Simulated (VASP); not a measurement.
Input of a VASP 6.6.1 run:

File INCAR:

```
PREC = Accurate ; ENCUT = 520
EDIFF = 1E-6 ; ISMEAR = -1
SIGMA = 0.01 ; LREAL = Auto
LASPH = True ; NELM = 80
ALGO = Normal ; ISIF = 2
LWAVE = False ; LCHARG = False
GGA = PE ; NELECT = 120.0
NBANDS = 82
```

Contents of KPOINTS:

```
Automatic mesh
0
Gamma
  2 2 2
  0.5 0.5 0.5
```

The input POSCAR:

```
Al16CN14
1.0
    6.2595139128      0.0000000578      0.0000000000
   -3.1297570064      5.4208980350      0.0000000000
    0.0000000000      0.0000000000     10.0348065929
Al N C
16 14 1
Direct
    0.3471611704      0.2041227981      0.2632863660
    0.1642061474      0.3326615165      0.5031648137
    0.3423676092      0.1817981444      0.7470020331
    0.1609667339      0.3322250678      0.9979736400
    0.3446969549      0.6458723442      0.2658316878
    0.1763382235      0.8400713865      0.5083620281
    0.3411475333      0.6621992982      0.7462474562
    0.1637422768      0.8332928146      0.9343810081
    0.8245724907      0.1640782038      0.2540685374
    0.6804505885      0.3394820676      0.5012606165
    0.8348553327      0.1680481218      0.7512303720
    0.6623646355      0.3296744500      0.9958217440
    0.7862114274      0.6438049295      0.2532624198
    0.6794913070      0.8451048877      0.5012590353
    0.8234083709      0.6625370664      0.7437713907
    0.6618302685      0.8352160618      0.9959996979
    0.3404067735      0.1725210640      0.4432488583
    0.1589122809      0.3301799346      0.1907494136
    0.3303667573      0.1725029278      0.9401739971
    0.1674632511      0.3323908796      0.6896827976
    0.3387314495      0.6735127069      0.4458764932
    0.3301537416      0.6634586867      0.9392072718
    0.1722435826      0.8359108683      0.7058722316
    0.8366559395      0.1718455764      0.4393576703
    0.6536826156      0.3220956481      0.1854018860
    0.8299469369      0.1675645702      0.9405481721
    0.6708598844      0.3322247628      0.6905873479
    0.6527558679      0.8324209726      0.1863459405
    0.8240598698      0.6647339821      0.9411268559
    0.6703757270      0.8367607643      0.6899630152
    0.8505700469      0.6795245056      0.4358728925
```

Potentials or basis: VASP PAW PBE potentials, release 64 (Al, N, C).

Run with:

```bash
$ cat potpaw_PBE.64/Al/POTCAR potpaw_PBE.64/N/POTCAR potpaw_PBE.64/C/POTCAR > POTCAR
$ mpirun -np 1 vasp_std > vasp.out
```

(1) What does it give for the largest force?

Answers

(1) 0.533 eV/Å.

Caveat: the k points lie up to 0.58 Å⁻¹ apart; the cell carries a net charge on a neutralising background, which shifts energy and pressure.

The PBE single point behind this (31 atoms in its input) needed 15 min of wall time on one MPI rank of Intel Xeon 8259CL. The host was shared, so the time is rough.
